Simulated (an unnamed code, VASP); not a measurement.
## I: VASP beside the unnamed code

The input INCAR:

```
SYSTEM = I
ALGO     = Normal         ! electronic algorithm
EDIFF    = 1E-7           ! SCF threshold, eV
EDIFFG   = -0.005         ! ionic threshold
ENCUT    = 500            ! plane-wave cutoff, eV
GGA_COMPAT= .False.      
IBRION   = 2              ! ionic algorithm
ISIF     = 3              ! what is computed and relaxed
ISMEAR   = -1             ! smearing method
LASPH    = .True.         ! aspherical terms in the spheres
LCHARG   = .False.        ! write CHGCAR
LREAL    = .False.        ! projectors in reciprocal space
LWAVE    = .False.        ! write WAVECAR
NELM     = 120            ! most SCF steps
NELMIN   = 4            
NSW      = 60             ! ionic steps
PREC     = Accurate       ! precision mode
SIGMA    = 0.05           ! smearing width, eV
```

The input KPOINTS:

```
k-points
0
Gamma
  13 13 13
  0 0 0
```

The input POSCAR:

```
I
1.0
    0.0000000000      2.5712815907      2.5712815907
    2.5712815907      0.0000000000      2.5712815907
    2.5712815907      2.5712815907      0.0000000000
I
1
Direct
    0.0000000000      0.0000000000      0.0000000000
```

Input for the unnamed code:

```yaml
crystal:
  lattice:
    - [0.0, 2.5712815907, 2.5712815907]
    - [2.5712815907, 0.0, 2.5712815907]
    - [2.5712815907, 2.5712815907, 0.0]
  atoms:
    - { symbol: I, position: [0.0, 0.0, 0.0] }
kpoints:
  mp_grid: { grid: [13, 13, 13] }
scf:
  occupations: { method: fermi_dirac, width: 0.05 }
hamiltonian:
  xc: lda
  pseudopotentials: { kind: paw }
output:
  forces: true
  stress: true
relax:
  f_tol: 0.005
  max_steps: 40
  cell: {}
```

Alike in both runs: task relaxation of cell and atoms; functional LDA; k mesh 13 × 13 × 13; occupations fermi-dirac, width 0.05 eV; no spin polarisation.

```csv
,VASP,unnamed code
version,VASP 6.6.1,unnamed code
potentials or method,"VASP PAW LDA potentials, release 64 (I)","PAW with the unnamed code's default frozen-core files, scalar-relativistic"
plane-wave cutoff (eV),500,420
valence electrons in the cell,7,17
```

|  | VASP | unnamed code | unnamed code less VASP |
| --- | --- | --- | --- |
| relaxed volume (Å³/atom) | 30.93 | 30.95 | +0.021 |
| relaxed length of the cell vector where the two differ most in proportion (Å) | 3.523 | 3.524 | +0.0008 |

LDA's correlation is that of Perdew and Zunger in VASP and of Perdew and Wang (1992) in the unnamed code. VASP's potentials hold 7 valence electrons a cell and the unnamed code's 17, so a difference there can come from the potentials and not from the codes.

Neither program's run includes spin-orbit coupling.

Run times:

|  | VASP | unnamed code |
| --- | --- | --- |
| wall time | not given | 6.6 s |
| run on | 1 core | 1 thread |
| processor | Intel Xeon 8481C | Arm Neoverse V2 |
| launch command | `mpirun -np 1 vasp_std > vasp.out` | `dft run input.yaml --threads 1 --pin off --max-ram 3584MiB --backend cpu --events-out ev --progress --plain --runs-dir out` |

Each run was timed once on a shared host, so it is rough. The unnamed code's time covers its whole relaxation, of 5 steps. The unnamed code was a development build. These times show the scale of the cost.
